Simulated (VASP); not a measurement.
# TiN (Fm-3m) in VASP: relaxation of cell and atoms with r2SCAN

Aim: the relaxation of cell and atoms of TiN with r2SCAN.

Everything below comes from runs of VASP 6.6.1. Logs are shortened: lines on timing, memory, paths and dates and some standing lists are left out, and cuts for length are marked.

### 1 The cell of the first run

Symmetry: Fm-3m, No. 225, cubic system. The conventional cell has a = 4.232 Å, b = 4.232 Å, c = 4.232 Å, α = 90.00°, β = 90.00°, γ = 90.00°. Within 2.8 Å of Ti (site symmetry m-3m) lie 6 N at 2.12 Å. Within 2.8 Å of N (site symmetry m-3m) lie 6 Ti at 2.12 Å.

### 2 Relaxation of cell and atoms, r2SCAN

Contents of POSCAR:

```
TiN
1.0
    0.0000000000      2.1162032558      2.1162032558
    2.1162032558      0.0000000000      2.1162032558
    2.1162032558      2.1162032558      0.0000000000
Ti N
1 1
Direct
    0.0000000000      0.0000000000      0.0000000000
    0.5000000000      0.5000000000      0.5000000000
```

Contents of INCAR.step1:

```
ALGO = Normal
EDIFF = 1E-5
EDIFFG = -0.005
ENCUT = 660
GGA = PE
GGA_COMPAT = F
IBRION = 2
ISIF = 3
ISMEAR = 0
LASPH = T
LCHARG = F
LREAL = F
LWAVE = T
NELM = 120
NELMIN = 4
NSW = 100
PREC = Accurate
SIGMA = 0.1
```

Contents of INCAR.step2:

```
ALGO = Normal
EDIFF = 1E-7
EDIFFG = -0.01
ENCUT = 660
GGA_COMPAT = F
IBRION = 2
ISIF = 3
ISMEAR = 0
ISTART = 1
LASPH = T
LCHARG = F
LMIXTAU = T
LREAL = F
LWAVE = F
METAGGA = R2SCAN
NELM = 120
NELMIN = 4
NSW = 80
PREC = Accurate
SIGMA = 0.1
```

Contents of KPOINTS:

```
k-points
0
Gamma
  18 18 18
```

Potentials or basis: VASP PAW PBE potentials, release 64 (Ti_sv, N).

Started as:

```console
$ cat potpaw_PBE.64/Ti_sv/POTCAR potpaw_PBE.64/N/POTCAR > POTCAR
$ cp INCAR.step1 INCAR
$ mpirun -np 1 vasp_std > vasp.out
$ cp INCAR.step2 INCAR
$ mpirun -np 1 vasp_std > vasp.out
```

OUTCAR:

```text
EDIFF = 1E-7
   EDIFFG = -0.01
   ENCUT = 660
   IBRION = 2
   ISIF = 3
   ISMEAR = 0
   ISTART = 1
   LASPH = T
   LREAL = F
   METAGGA = R2SCAN
   NELM = 120
   NELMIN = 4
   NSW = 80
   PREC = Accurate

 ion  position               nearest neighbor table
   1  0.000  0.000  0.000-   2 2.12   2 2.12   2 2.12   2 2.12   2 2.12   2 2.12
   2  0.500  0.500  0.500-   1 2.12   1 2.12   1 2.12   1 2.12   1 2.12   1 2.12

  LATTYP: Found a face centered cubic cell.
 ALAT       =     4.2324065116

  Lattice vectors:

 A1 = (   0.0000000000,   2.1162032558,   2.1162032558)
 A2 = (   2.1162032558,   0.0000000000,   2.1162032558)
 A3 = (   2.1162032558,   2.1162032558,   0.0000000000)

Analysis of symmetry for initial positions (statically):
=====================================================================
 Subroutine PRICEL returns:
 Original cell was already a primitive cell.

 Routine SETGRP: Setting up the symmetry group for a
 face centered cubic supercell.

 Subroutine GETGRP returns: Found 48 space group operations
 (whereof 48 operations were pure point group operations)
 out of a pool of 48 trial point group operations.

The static configuration has the point symmetry O_h .

Analysis of symmetry for dynamics (positions and initial velocities):
=====================================================================
 Subroutine PRICEL returns:
 Original cell was already a primitive cell.

 Routine SETGRP: Setting up the symmetry group for a
 face centered cubic supercell.

 Subroutine GETGRP returns: Found 48 space group operations
 (whereof 48 operations were pure point group operations)
 out of a pool of 48 trial point group operations.

The dynamic configuration has the point symmetry O_h .

 Subroutine INISYM returns: Found 48 space group operations
 (whereof 48 operations are pure point group operations),
 and found     1 'primitive' translations

----------------------------------------------------------------------------------------

                                     Primitive cell

  volume of cell :      18.9541

  direct lattice vectors                    reciprocal lattice vectors
     0.000000000  2.116203256  2.116203256    -0.236272201  0.236272201  0.236272201
     2.116203256  0.000000000  2.116203256     0.236272201 -0.236272201  0.236272201
     2.116203256  2.116203256  0.000000000     0.236272201  0.236272201 -0.236272201

  length of vectors
     2.992763345  2.992763345  2.992763345     0.409235456  0.409235456  0.409235456

  position of ions in fractional coordinates (direct lattice)
     0.000000000  0.000000000  0.000000000
     0.500000000  0.500000000  0.500000000

  ion indices of the primitive-cell ions
   primitive index   ion index
                 1           1
                 2           2

----------------------------------------------------------------------------------------

 KPOINTS: k-points

Automatic generation of k-mesh.
 Grid dimensions read from file:
 generate k-points for:   18   18   18

 Generating k-lattice:

  Cartesian coordinates                     Fractional coordinates (reciprocal lattice)
    -0.013126233  0.013126233  0.013126233     0.055555556  0.000000000  0.000000000
     0.013126233 -0.013126233  0.013126233     0.000000000  0.055555556  0.000000000
     0.013126233  0.013126233 -0.013126233     0.000000000  0.000000000  0.055555556

  Length of vectors
     0.022735303  0.022735303  0.022735303

  Shift w.r.t. Gamma in fractional coordinates (k-lattice)
     0.000000000  0.000000000  0.000000000

 Subroutine IBZKPT returns following result:
 ===========================================

 Found    195 irreducible k-points:

 Following reciprocal coordinates:
            Coordinates               Weight
  0.000000  0.000000  0.000000      1.000000
  0.055556  0.000000  0.000000      8.000000
  0.111111  0.000000  0.000000      8.000000
  0.166667  0.000000  0.000000      8.000000
  0.222222  0.000000  0.000000      8.000000
  0.277778  0.000000  0.000000      8.000000
[... 16 lines left out ...]
 -0.277778  0.055556  0.000000     24.000000
 -0.222222  0.055556  0.000000     24.000000
 [... further k-points ...]
   k-points           NKPTS =    195   k-points in BZ     NKDIM =    195   number of bands    NBANDS=     12
   number of dos      NEDOS =    301   number of ions     NIONS =      2
   total plane-waves  NPLWV =  21952
   dimension x,y,z NGX =    28 NGY =   28 NGZ =   28
   dimension x,y,z NGXF=    56 NGYF=   56 NGZF=   56
   ions per type =               1   1
   NGX,Y,Z   is equivalent  to a cutoff of  15.55, 15.55, 15.55 a.u.
   NGXF,Y,Z  is equivalent  to a cutoff of  31.11, 31.11, 31.11 a.u.
 SYSTEM =  unknown system
   PREC   = accura    normal or accurate (medium, high low for compatibility)
   ISTART =      1    job   : 0-new  1-cont  2-samecut
   ICHARG =      0    charge: 1-file 2-atom 10-const
   ISPIN  =      1    spin polarized calculation?
   LNONCOLLINEAR =      F non collinear calculations
   LSORBIT =      F    spin-orbit coupling
   LASPH  =      T    aspherical Exc in radial PAW
   ENCUT  =  660.0 eV  48.51 Ry    6.96 a.u.   6.27  6.27  6.27*2*pi/ulx,y,z
   NELM   =    120;   NELMIN=  4; NELMDL=  0     # of ELM steps
   EDIFF  = 0.1E-06   stopping-criterion for ELM
   LREAL  =      F    real-space projection
   EDIFFG = -.1E-01   stopping-criterion for IOM
   NSW    =     80    number of steps for IOM
   IBRION =      2    ionic relax: 0-MD 1-quasi-New 2-CG
   NFREE  =      1    steps in history (QN), initial steepest desc. (CG)
   ISIF   =      3    stress and relaxation
   ISYM   =      2    0-nonsym 1-usesym 2-fastsym
   POTIM  = 0.5000    time-step for ionic-motion
   TEBEG  =    0.0;   TEEND  =   0.0 temperature during run
   PSTRESS=    0.0 pullay stress
   NELECT =      17.0000    total number of electrons
   NUPDOWN=      -1.0000    fix difference up-down
   EMIN   =  10.00;   EMAX   =-10.00  energy-range for DOS
   EFERMI =   0.00;   METHOD = LEGACY
   ISMEAR =     0;   SIGMA  =   0.10  broadening in eV -4-tet -1-fermi 0-gaus
   EFERMI_NEDOS =   21; number of points for ismear=-14 and -15
   IALGO  =     38    algorithm
   IMIX   =      4    mixing-type and parameters
     AMIX     =   0.40;   BMIX     =  1.00
     AMIX_MAG =   1.60;   BMIX_MAG =  1.00
  volume/ion in A,a.u.               =       9.48        63.95
  Fermi-wavevector in a.u.,A,eV,Ry     =   1.578788  2.983476 33.913486  2.492571
  Thomas-Fermi vector in A             =   2.679266
   LORBIT       =      0    0 simple, 1 ext, 2 COOP (PROOUT), +10 PAW based schemes
   METAGGA = R2SCAN    functional components
   LHFCALC =     F    Hartree Fock is set to
   AEXX    =    0.0000 exact exchange contribution
   IVDW    =     0    specifies the selected vdW correction
   LEPSILON=     F    determine dielectric tensor
   LRPA    =     F    only Hartree local field effects (RPA)
 conjugate gradient relaxation of ions
 non-spin polarized calculation
 Gauss-broadening in eV      SIGMA  =   0.10
  energy-cutoff  :      660.00
  volume of cell :       18.95
 maximum number of plane-waves:       745
 NGX is ok and might be reduce to    28

--------------------------------------- Ionic step        1  -------------------------------------------

 number of electron      16.9999999 magnetization

 Free energy of the ion-electron system (eV)
  ---------------------------------------------------
  ext. energy  EPLUGINS =         0.00000000
  ---------------------------------------------------
  free energy    TOTEN  =       -26.01632384 eV

  energy without entropy =      -26.01219533  energy(sigma->0) =      -26.01425959

------------------------ aborting loop because EDIFF is reached ----------------------------------------

  FORCE on cell =-STRESS in cart. coord.  units (eV):
  Direction    XX          YY          ZZ          XY          YZ          ZX
  --------------------------------------------------------------------------------------
  -------------------------------------------------------------------------------------
  Total        0.1901187      0.1901187      0.1901187     -0.0000000      0.0000000     -0.0000000
  in kB       16.0706412     16.0706412     16.0706412     -0.0000000      0.0000000     -0.0000000
  external PRESSURE =      16.0706412 kB  Pullay stress =       0.0000000 kB
[... 57 lines left out ...]
  energy  without entropy=      -26.0114174223  energy(sigma->0) =      -26.01352614

--------------------------------------- Ionic step        3  -------------------------------------------

 number of electron      16.9999999 magnetization

 Free energy of the ion-electron system (eV)
  ---------------------------------------------------
  ext. energy  EPLUGINS =         0.00000000
  ---------------------------------------------------
  free energy    TOTEN  =       -26.01683648 eV

  energy without entropy =      -26.01267323  energy(sigma->0) =      -26.01475485

 E-fermi :  11.6722     XC(G=0): -13.8833

 val. band max:       11.6618748963   @ k =   0.1111   0.0556   0.0000
 cond. band min:      11.6830721056   @ k =   0.4444   0.2222   0.1111
 fundamental gap:      0.0211972093
 Fermi energy:        11.6722305621

 k-point     1 :       0.0000    0.0000    0.0000
  band No.  band energies     occupation
      1     -48.6970      2.00000
      2     -23.6343      2.00000
      3     -23.6343      2.00000
      4     -23.6343      2.00000
      5      -6.5980      2.00000
      6       9.2837      2.00000
      7       9.2837      2.00000
      8       9.2837      2.00000
      9      11.0494      2.00000
     10      11.0494      2.00000
     11      11.0494      2.00000
     12      12.2533      0.00000
[... 331 lines left out ...]
 k-point    24 :      -0.2222    0.0556    0.0000
  band No.  band energies     occupation
      1     -48.6487      2.00000
      2     -23.9563      2.00000
      3     -23.6822      2.00000
      4     -23.6515      2.00000
      5      -5.5570      2.00000
      6       5.8046      2.00000
      7       6.8750      2.00000
      8       7.2131      2.00000
      9      11.9196      0.00047
     10      12.1287      0.00000
     11      12.6281      0.00000
     12      14.6773      0.00000

 [... further k-points ...]
[... 5 lines left out ...]
  --------------------------------------------------------------------------------------
  -------------------------------------------------------------------------------------
  Total       -0.0002215     -0.0002215     -0.0002215      0.0000000      0.0000000      0.0000000
  in kB       -0.0186227     -0.0186227     -0.0186227      0.0000000      0.0000000      0.0000000
  external PRESSURE =      -0.0186227 kB  Pullay stress =       0.0000000 kB
[... 17 lines left out ...]
  FREE ENERGIE OF THE ION-ELECTRON SYSTEM (eV)
  ---------------------------------------------------
  free  energy   TOTEN  =       -26.0168364777 eV

  energy  without entropy=      -26.0126732258  energy(sigma->0) =      -26.01475485

 reached required accuracy - stopping structural energy minimisation
```

Run time: 15 min. Hardware: 1 thread of Oxide Virtual Turin-like, shared host; peak memory 0.19 GiB.

What came out:

- Free energy: -26.0168 eV
- Relaxed volume: 9.53 Å³/atom
- Relaxed cell: a = 2.998 Å, b = 2.998 Å, c = 2.998 Å, α = 60.00°, β = 60.00°, γ = 60.00°
- Space group after relaxing (to 0.1 Å): Fm-3m (No. 225)
- Energy gained by relaxing: 0.3 meV/atom
- Ionic steps: 3
- Pressure after relaxing: 0.0 GPa
- Band gap on the k mesh: zero (an odd number of electrons rules out a gap without spin polarisation)

Step by step:
| step | energy change (eV) | largest force (eV/Å) | pressure (GPa) | volume (Å³) |
| --- | --- | --- | --- | --- |
| 1 | 0.0000 | 0.0000 | 1.61 | 18.95 |
| 2 | 0.0007 | 0.0000 | -2.39 | 19.22 |
| 3 | -0.0005 | 0.0000 | 0.00 | 19.06 |

Final structure:
```
Ti N
1.0
     0.00000    2.12002    2.12002
     2.12002    0.00000    2.12002
     2.12002    2.12002    0.00000
Ti N
1 1
Direct
  0.00000 0.00000 0.00000
  0.50000 0.50000 0.50000
```

Levels at points of the mesh, in eV from the Fermi level:
```tsv
k point	band 7	band 8	band 9	band 10	band 11	band 12
(0.00, 0.00, 0.00)	-2.39	-2.39	-0.62	-0.62	-0.62	0.58
(0.50, 0.00, 0.00)	-5.92	-5.92	1.73	1.73	2.43	5.93
(0.50, 0.50, 0.00)	-3.62	-3.62	-3.10	1.66	2.44	2.44
```

Caveat: the PAW data sets were made with another functional, which shifts forces and pressure a little; an odd number of electrons without spin polarisation forces a metal; a magnetic or distorted state may lie lower.

The gap in the log of VASP goes by the Fermi energy; the results here count the filled bands.